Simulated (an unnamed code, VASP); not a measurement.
MoS2: VASP beside the unnamed code

```
Mo S
1.0
     3.18413    0.00000    0.00000
    -1.59206    2.75753    0.00000
     0.00000    0.00000   17.33460
Mo S
1 2
Direct
  0.00628 0.00000 0.00000
  0.33333 0.66667 0.08949
  0.33333 0.66667 0.91051
```

Alike in both runs: task single point; functional LDA; k mesh 12 × 12 × 2; occupations gaussian, width 0.15 eV; no spin polarisation.

```csv
,VASP,unnamed code
version,VASP 6.6.1,unnamed code
potentials or method,"VASP PAW LDA potentials, release 64 (Mo_sv, S), cutoff 520 eV","plane waves, PAW"
valence electrons in the cell,26,26
```

```tsv
	VASP	unnamed code	unnamed code less VASP
rms of the force components (eV/Å)	0.238	0.244	+0.0060
```

LDA's correlation is that of Perdew and Zunger in VASP and of Perdew and Wang (1992) in the unnamed code. Atom by atom the forces differ by 0.008 eV/Å (rms over components).
